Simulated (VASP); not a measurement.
# TiAl (P3m1) in VASP: single point with PBEsol

Aim: the single point of TiAl with PBEsol.

All numbers are computed with VASP 6.6.1; they aren't measurements. Logs are shortened: lines on timing, memory, paths and dates and some standing lists are left out, and cuts for length are marked.

### Step 1. The cell of the first run

The structure is trigonal, space group P3m1 (No. 156). Conventional cell: a = 2.848 Å, b = 2.848 Å, c = 4.620 Å, α = 90.00°, β = 90.00°, γ = 120.00°. Ti (site symmetry 3m) has 6 Al at 2.77 to 2.90 Å and 6 Ti at 2.85 Å within 3.7 Å. Within 3.7 Å of Al (site symmetry 3m) lie 6 Ti at 2.77 to 2.90 Å and 6 Al at 2.85 Å.

### Step 2. Single point, PBEsol

File INCAR:

```
SYSTEM = TiAl
PREC = Accurate
ENCUT = 500
EDIFF = 1E-6
ISMEAR = 0
SIGMA = 0.15
LREAL = .False.
LASPH = .True.
NELM = 120
ALGO = Normal
ISIF = 2
LWAVE = .False.
LCHARG = .False.
GGA = PS
NBANDS = 14
GGA_COMPAT = .False.
```

File KPOINTS:

```
Automatic mesh
0
Gamma
  24 24 14
  0 0 0
```

File POSCAR:

```
TiAl
1.0
    2.8478212843      0.0000000000      0.0000000000
   -1.4239106421      2.4662855776      0.0000000000
    0.0000000000      0.0000000000      4.6199447408
Ti Al
1 1
Direct
    0.0000000000      0.0000000000      0.0162339604
    0.3333333333      0.6666666667      0.5000000000
```

Potentials or basis: VASP PAW PBE potentials, release 64 (Ti_sv, Al).

Launch:

```
cat potpaw_PBE.64/Ti_sv/POTCAR potpaw_PBE.64/Al/POTCAR > POTCAR
mpirun -np 1 vasp_std > vasp.out
```

OUTCAR:

```text
SYSTEM = TiAl
   PREC = Accurate
   ENCUT = 500
   EDIFF = 1E-6
   ISMEAR = 0
   LREAL = .False.
   LASPH = .True.
   NELM = 120
   ISIF = 2
   GGA = PS

 ion  position               nearest neighbor table
   1  0.000  0.000  0.016-   2 2.77   2 2.77   2 2.77   2 2.90   2 2.90   2 2.90
   2  0.333  0.667  0.500-   1 2.77   1 2.77   1 2.77   1 2.90   1 2.90   1 2.90

  LATTYP: Found a hexagonal cell.
 ALAT       =     2.8478212843
 C/A-ratio  =     1.6222734082

  Lattice vectors:

 A1 = (   2.8478212843,   0.0000000000,   0.0000000000)
 A2 = (  -1.4239106421,   2.4662855776,   0.0000000000)
 A3 = (   0.0000000000,   0.0000000000,   4.6199447408)

Analysis of symmetry for initial positions (statically):
=====================================================================
 Subroutine PRICEL returns:
 Original cell was already a primitive cell.

 Routine SETGRP: Setting up the symmetry group for a
 hexagonal supercell.

 Subroutine GETGRP returns: Found  6 space group operations
 (whereof  6 operations were pure point group operations)
 out of a pool of 24 trial point group operations.

The static configuration has the point symmetry C_3v.

Analysis of symmetry for dynamics (positions and initial velocities):
=====================================================================
 Subroutine PRICEL returns:
 Original cell was already a primitive cell.

 Routine SETGRP: Setting up the symmetry group for a
 hexagonal supercell.

 Subroutine GETGRP returns: Found  6 space group operations
 (whereof  6 operations were pure point group operations)
 out of a pool of 24 trial point group operations.

The dynamic configuration has the point symmetry C_3v.

 Subroutine INISYM returns: Found  6 space group operations
 (whereof  6 operations are pure point group operations),
 and found     1 'primitive' translations

----------------------------------------------------------------------------------------

                                     Primitive cell

  volume of cell :      32.4484

  direct lattice vectors                    reciprocal lattice vectors
     2.847821284  0.000000000  0.000000000     0.351145630  0.202734024  0.000000000
    -1.423910642  2.466285578  0.000000000     0.000000000  0.405468048  0.000000000
     0.000000000  0.000000000  4.619944741     0.000000000  0.000000000  0.216452805

  length of vectors
     2.847821284  2.847821284  4.619944741     0.405468048  0.405468048  0.216452805

  position of ions in fractional coordinates (direct lattice)
     0.000000000  0.000000000  0.016233960
     0.333333333  0.666666667  0.500000000

  ion indices of the primitive-cell ions
   primitive index   ion index
                 1           1
                 2           2

----------------------------------------------------------------------------------------

 KPOINTS: Automatic mesh

Automatic generation of k-mesh.
 Grid dimensions read from file:
 generate k-points for:   24   24   14

 Generating k-lattice:

  Cartesian coordinates                     Fractional coordinates (reciprocal lattice)
     0.014631068  0.008447251  0.000000000     0.041666667  0.000000000  0.000000000
     0.000000000  0.016894502  0.000000000     0.000000000  0.041666667  0.000000000
     0.000000000  0.000000000  0.015460915     0.000000000  0.000000000  0.071428571

  Length of vectors
     0.016894502  0.016894502  0.015460915

  Shift w.r.t. Gamma in fractional coordinates (k-lattice)
     0.000000000  0.000000000  0.000000000

 Subroutine IBZKPT returns following result:
 ===========================================

 Found    776 irreducible k-points:

 Following reciprocal coordinates:
            Coordinates               Weight
  0.000000  0.000000  0.000000      1.000000
  0.041667  0.000000  0.000000      6.000000
  0.083333  0.000000  0.000000      6.000000
  0.125000  0.000000  0.000000      6.000000
  0.166667  0.000000  0.000000      6.000000
  0.208333  0.000000  0.000000      6.000000
[... 16 lines left out ...]
  0.416667  0.041667  0.000000     12.000000
  0.458333  0.041667  0.000000     12.000000
 [... further k-points ...]
   k-points           NKPTS =    776   k-points in BZ     NKDIM =    776   number of bands    NBANDS=     14
   number of dos      NEDOS =    301   number of ions     NIONS =      2
   total plane-waves  NPLWV =  20736
   dimension x,y,z NGX =    24 NGY =   24 NGZ =   36
   dimension x,y,z NGXF=    48 NGYF=   48 NGZF=   72
   ions per type =               1   1
   NGX,Y,Z   is equivalent  to a cutoff of  14.01, 14.01, 12.95 a.u.
   NGXF,Y,Z  is equivalent  to a cutoff of  28.02, 28.02, 25.91 a.u.
 SYSTEM =  TiAl
   PREC   = accura    normal or accurate (medium, high low for compatibility)
   ISTART =      0    job   : 0-new  1-cont  2-samecut
   ICHARG =      2    charge: 1-file 2-atom 10-const
   ISPIN  =      1    spin polarized calculation?
   LNONCOLLINEAR =      F non collinear calculations
   LSORBIT =      F    spin-orbit coupling
   LASPH  =      T    aspherical Exc in radial PAW
   ENCUT  =  500.0 eV  36.75 Ry    6.06 a.u.   5.19  5.19  8.42*2*pi/ulx,y,z
   NELM   =    120;   NELMIN=  2; NELMDL= -5     # of ELM steps
   EDIFF  = 0.1E-05   stopping-criterion for ELM
   LREAL  =      F    real-space projection
   EDIFFG = 0.1E-04   stopping-criterion for IOM
   NSW    =      0    number of steps for IOM
   IBRION =     -1    ionic relax: 0-MD 1-quasi-New 2-CG
   NFREE  =      0    steps in history (QN), initial steepest desc. (CG)
   ISIF   =      2    stress and relaxation
   ISYM   =      2    0-nonsym 1-usesym 2-fastsym
   POTIM  = 0.5000    time-step for ionic-motion
   TEBEG  =    0.0;   TEEND  =   0.0 temperature during run
   PSTRESS=    0.0 pullay stress
   NELECT =      15.0000    total number of electrons
   NUPDOWN=      -1.0000    fix difference up-down
   EMIN   =  10.00;   EMAX   =-10.00  energy-range for DOS
   EFERMI =   0.00;   METHOD = LEGACY
   ISMEAR =     0;   SIGMA  =   0.15  broadening in eV -4-tet -1-fermi 0-gaus
   EFERMI_NEDOS =   21; number of points for ismear=-14 and -15
   IALGO  =     38    algorithm
   IMIX   =      4    mixing-type and parameters
     AMIX     =   0.40;   BMIX     =  1.00
     AMIX_MAG =   1.60;   BMIX_MAG =  1.00
  volume/ion in A,a.u.               =      16.22       109.49
  Fermi-wavevector in a.u.,A,eV,Ry     =   1.265827  2.392066 21.800854  1.602318
  Thomas-Fermi vector in A             =   2.399060
   LORBIT       =      0    0 simple, 1 ext, 2 COOP (PROOUT), +10 PAW based schemes
   GGA     = PS    functional components
   LHFCALC =     F    Hartree Fock is set to
   AEXX    =    0.0000 exact exchange contribution
   IVDW    =     0    specifies the selected vdW correction
   LEPSILON=     F    determine dielectric tensor
   LRPA    =     F    only Hartree local field effects (RPA)
 non-spin polarized calculation
 Gauss-broadening in eV      SIGMA  =   0.15
  energy-cutoff  :      500.00
  volume of cell :       32.45
 maximum number of plane-waves:       839
 NGX is ok and might be reduce to    24

 number of electron      15.0000004 magnetization

 Free energy of the ion-electron system (eV)
  ---------------------------------------------------
  ext. energy  EPLUGINS =         0.00000000
  ---------------------------------------------------
  free energy    TOTEN  =       -12.92529943 eV

  energy without entropy =      -12.89578214  energy(sigma->0) =      -12.91054079

 E-fermi :   8.0362     XC(G=0): -11.1424

 val. band max:        8.0358974389   @ k =   0.2917   0.2500   0.4286
 cond. band min:       8.0362692093   @ k =   0.2500   0.1250   0.2143
 fundamental gap:      0.0003717704
 Fermi energy:         8.0361571449

 k-point     1 :       0.0000    0.0000    0.0000
  band No.  band energies     occupation
      1     -48.1967      2.00000
      2     -24.6249      2.00000
      3     -24.1777      2.00000
      4     -24.1777      2.00000
      5      -0.9965      2.00000
      6       5.7079      2.00000
      7       6.2683      2.00000
      8       9.3370      0.00000
      9       9.3370      0.00000
     10      10.8628      0.00000
     11      10.8628      0.00000
     12      12.1286      0.00000
     13      21.0606      0.00000
     14      21.0606      0.00000

 k-point     2 :       0.0417    0.0000    0.0000
  band No.  band energies     occupation
      1     -48.1949      2.00000
      2     -24.6232      2.00000
      3     -24.1887      2.00000
      4     -24.1802      2.00000
      5      -0.9526      2.00000
      6       5.7556      2.00000
      7       6.2728      2.00000
      8       9.2928      0.00000
      9       9.3735      0.00000
     10      10.8500      0.00000
     11      10.8732      0.00000
     12      12.1390      0.00000
     13      20.2074      0.00000
     14      20.5522      0.00000

 k-point     3 :       0.0833    0.0000    0.0000
  band No.  band energies     occupation
      1     -48.1897      2.00000
      2     -24.6180      2.00000
      3     -24.2208      2.00000
      4     -24.1874      2.00000
      5      -0.8212      2.00000
      6       5.8943      2.00000
      7       6.2867      2.00000
      8       9.1668      0.00000
      9       9.4818      0.00000
     10      10.8129      0.00000
     11      10.9052      0.00000
     12      12.1688      0.00000
     13      18.8472      0.00000
     14      19.8441      0.00000

 k-point     4 :       0.1250    0.0000    0.0000
  band No.  band energies     occupation
      1     -48.1814      2.00000
      2     -24.6099      2.00000
      3     -24.2717      2.00000
      4     -24.1989      2.00000
      5      -0.6038      2.00000
      6       6.1054      2.00000
      7       6.3165      2.00000
      8       8.9779      0.00000
      9       9.6581      0.00000
     10      10.7544      0.00000
     11      10.9610      0.00000
     12      12.2141      0.00000
     13      17.4511      0.00000
     14      19.1748      0.00000

 k-point     5 :       0.1667    0.0000    0.0000
  band No.  band energies     occupation
      1     -48.1706      2.00000
      2     -24.5992      2.00000
      3     -24.3376      2.00000
      4     -24.2138      2.00000
      5      -0.3022      2.00000
      6       6.2781      2.00000
      7       6.4493      2.00000
      8       8.7538      0.00000
      9       9.8963      0.00000
     10      10.6794      0.00000
     11      11.0433      0.00000
[... 276 lines left out ...]
 k-point    22 :       0.3750    0.0417    0.0000
  band No.  band energies     occupation
      1     -48.1019      2.00000
      2     -24.7362      2.00000
      3     -24.5318      2.00000
      4     -24.3126      2.00000
      5       2.7317      2.00000
      6       6.4104      2.00000
      7       6.6470      2.00000
      8       7.4202      2.00000
      9      10.1441      0.00000
     10      11.5012      0.00000
     11      12.0454      0.00000
     12      12.1274      0.00000
     13      13.3050      0.00000
     14      15.8378      0.00000

 k-point    23 :       0.4167    0.0417    0.0000
  band No.  band energies     occupation
      1     -48.0950      2.00000
      2     -24.7750      2.00000
      3     -24.5250      2.00000
      4     -24.3221      2.00000
      5       3.4615      2.00000
      6       6.0065      2.00000
      7       6.4967      2.00000
      8       7.1532      2.00000
      9      10.0930      0.00000
     10      11.7425      0.00000
     11      12.2064      0.00000
     12      12.2747      0.00000
     13      13.5124      0.00000
     14      15.6643      0.00000

 k-point    24 :       0.4583    0.0417    0.0000
  band No.  band energies     occupation
      1     -48.0914      2.00000
      2     -24.7950      2.00000
      3     -24.5216      2.00000
      4     -24.3271      2.00000
      5       4.1415      2.00000
      6       5.3652      2.00000
      7       6.4936      2.00000
      8       7.0469      2.00000
      9      10.0665      0.00000
     10      11.9037      0.00000
     11      12.2654      0.00000
     12      12.3808      0.00000
     13      13.6741      0.00000
     14      15.5776      0.00000

 [... further k-points ...]

------------------------ aborting loop because EDIFF is reached ----------------------------------------

  FORCE on cell =-STRESS in cart. coord.  units (eV):
  Direction    XX          YY          ZZ          XY          YZ          ZX
  --------------------------------------------------------------------------------------
  -------------------------------------------------------------------------------------
  Total        0.0482065      0.0482065      0.0864752      0.0000000      0.0000000     -0.0000000
  in kB        2.3802550      2.3802550      4.2698170      0.0000000      0.0000000     -0.0000000
  external PRESSURE =       3.0101090 kB  Pullay stress =       0.0000000 kB

 VOLUME and BASIS-vectors are now :
 -----------------------------------------------------------------------------
  energy-cutoff  :      500.00
  volume of cell :       32.45
      direct lattice vectors                 reciprocal lattice vectors
     2.847821284  0.000000000  0.000000000     0.351145630  0.202734024  0.000000000
    -1.423910642  2.466285578  0.000000000     0.000000000  0.405468048  0.000000000
     0.000000000  0.000000000  4.619944741     0.000000000  0.000000000  0.216452805

 POSITION                                       TOTAL-FORCE (eV/Angst)
 -----------------------------------------------------------------------------------
      0.00000      0.00000      0.07500        -0.000000      0.000000     -0.560354
     -0.00000      1.64419      2.30997         0.000000     -0.000000      0.560354
 -----------------------------------------------------------------------------------
    total drift:                                0.000000     -0.000000      0.000035

  FREE ENERGIE OF THE ION-ELECTRON SYSTEM (eV)
  ---------------------------------------------------
  free  energy   TOTEN  =       -12.9252994330 eV

  energy  without entropy=      -12.8957821403  energy(sigma->0) =      -12.91054079
```

It took 2.4 min on 1 thread of Intel Xeon Platinum 8488C (Sapphire Rapids), shared host; peak memory 0.44 GiB.

Results:

```
Free energy            : -12.9253 eV
Pressure               : 0.3 GPa
Largest force          : 0.560 eV/Å
Band gap on the k mesh : zero (an odd number of electrons rules out a gap without spin polarisation)
```

Forces in eV/Å, atoms in the order of the input:
```
Ti   0.000  0.000 -0.560
Al   0.000  0.000  0.560
```

Levels at points of the mesh, in eV from the Fermi level:
```
           k point  band 4  band 5  band 6  band 7  band 8  band 9  band 10  band 11
(0.00, 0.00, 0.00)  -32.21   -9.03   -2.33   -1.77    1.30    1.30     2.83     2.83
(0.50, 0.00, 0.00)  -32.36   -3.77   -2.85   -1.56   -1.02    2.13     4.07     4.21
(0.00, 0.00, 0.50)  -32.21   -8.10   -5.32   -0.42    1.31    1.31     2.75     2.75
(0.50, 0.00, 0.50)  -32.36   -3.73   -2.43   -1.85    0.58    0.98     1.92     3.07
```

Caveat: the PAW data sets were made with another functional, which shifts forces and pressure a little.
